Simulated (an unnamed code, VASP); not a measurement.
One calculation of CoO, two programs

```
CELL_PARAMETERS angstrom
1.50547 0.86918 2.43993
-1.50547 0.86918 2.43993
0.00000 -1.73837 2.43993
ATOMIC_POSITIONS crystal
Co 0.00000 0.00000 0.00000
O 0.50000 0.50000 0.50000
```

Alike in both runs: task single point; functional PBE; k mesh 18 × 18 × 18; occupations gaussian, width 0.05 eV; collinear spin; Hubbard terms Co d U = 3.0 eV.

```csv
,VASP,unnamed code
version,VASP 6.6.1,unnamed code
potentials or method,"VASP PAW PBE potentials, release 64 (Co, O)","scalar-relativistic, plane waves, PAW"
plane-wave cutoff (eV),600,420
valence electrons in the cell,15,23
```

|  | VASP | unnamed code | unnamed code less VASP |
| --- | --- | --- | --- |
| pressure (GPa) | 1.6 | 10.0 | +8.47 |
| traceless stress, the component that is largest in VASP (GPa) | -0.94 | 1.09 | +2.033 |
| net moment per atom (μB) | 1.50 | 1.50 | 0.000 |
| size of the moment on the site where the two differ most (μB) | 2.72 | 2.59 | -0.126 |

Site moments also hang on the region over which each program counts them. The programs project onto different local orbitals, so the same U acts differently, and such runs can settle in different states. VASP's potentials hold 15 valence electrons a cell and the unnamed code's 23, so a difference there can come from the potentials and not from the codes. The unnamed code's warnings: look outside group, minimisation memory short, reached outside group.

Cost of the runs:

- unnamed code: 6.1 min of wall time on 1 thread of an Intel Xeon Platinum 8488C (Sapphire Rapids), started by `dft run input.yaml --threads 1 --pin off --max-ram 2560MiB --backend cpu --events-out ev --progress --plain --runs-dir out`.

Each run was timed once on a host shared with other jobs, which can slow it. A run may also have computed things that aren't shown. The unnamed code was a development build.
